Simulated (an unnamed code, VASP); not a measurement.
**One calculation of BaTiO3, two programs**

INCAR

```
PREC = Accurate ; ENCUT = 600
EDIFF = 1E-6 ; ISMEAR = 0
SIGMA = 0.1 ; LREAL = False
LASPH = True ; NELM = 120
ALGO = Normal ; ISIF = 2
LWAVE = False ; LCHARG = True
GGA = PE ; LELF = True
LVHAR = True ; NBANDS = 28
GGA_COMPAT = False
```

Contents of KPOINTS:

```
regular mesh
0
Gamma
  4 4 4
```

The input POSCAR:

```
BaTiO3
1.0
    3.9833338700      0.0000000000      0.0000000000
    0.0000000000      2.8625951100      2.8753395300
    0.0000000000     -2.8625951100      2.8753395300
Ba Ti O
1 1 3
Direct
    0.0000000000      0.0034138500      0.0034138500
    0.5000000000      0.5034138500      0.5034138500
    0.5000000000      1.0034138500      0.5034138500
    0.5000000000      0.5034138500      1.0034138500
    0.0000000000      0.5034138500      0.5034138500
```

Input for the unnamed code:

```yaml
crystal:
  lattice:
    - [3.98333387, 0.0, 0.0]
    - [0.0, 2.86259511, 2.87533953]
    - [0.0, -2.86259511, 2.87533953]
  atoms:
    - { symbol: Ba, position: [0.0, 0.00341385, 0.00341385] }
    - { symbol: Ti, position: [0.5, 0.50341385, 0.50341385] }
    - { symbol: O, position: [0.5, 1.00341385, 0.50341385] }
    - { symbol: O, position: [0.5, 0.50341385, 1.00341385] }
    - { symbol: O, position: [0.0, 0.50341385, 0.50341385] }
basis:
  ecutwfc: 420
kpoints:
  mp_grid: { grid: [4, 4, 4] }
hamiltonian:
  xc: pbe
scf:
  occupations: { method: gaussian, width: 0.1 }
output:
  forces: true
  stress: true
  eigenvalues: true
```

Alike in both runs: task single point; functional PBE; k mesh 4 × 4 × 4; occupations gaussian, width 0.1 eV; no spin polarisation.

```csv
,VASP,unnamed code
version,VASP 6.6.1,unnamed code
potentials or method,"VASP PAW PBE potentials, release 64 (Ba_sv, Ti_sv, O)","scalar-relativistic, plane waves, PAW"
plane-wave cutoff (eV),600,420
valence electrons in the cell,40,40
```

|  | VASP | unnamed code | unnamed code less VASP |
| --- | --- | --- | --- |
| gap on the k mesh at the Fermi level (eV) | 1.64 | 1.70 | +0.061 |
| least direct gap on the mesh (eV) | 1.81 | 1.84 | +0.027 |
| pressure (GPa) | 0.0 | -1.5 | -1.48 |
| traceless stress, the component that is largest in VASP (GPa) | 2.23 | 2.16 | -0.073 |

Spin-orbit coupling is off throughout.

Time and hardware:

|  | unnamed code | VASP |
| --- | --- | --- |
| wall time | 1.4 s | not given |
| run on | 4 threads | 1 core |
| processor | AMD EPYC 7R43 (Zen 3) | virtual AMD Turin |
| launch command | `dft run input.yaml --threads 4 --pin off --max-ram 8192MiB --backend cpu --events-out ev --progress --plain --runs-dir out` | `mpirun -np 1 vasp_std > vasp.out` |

Each time is that of a single run on a host shared with other jobs, which can slow it. A time includes anything else that the run computed. The unnamed code was a development build.
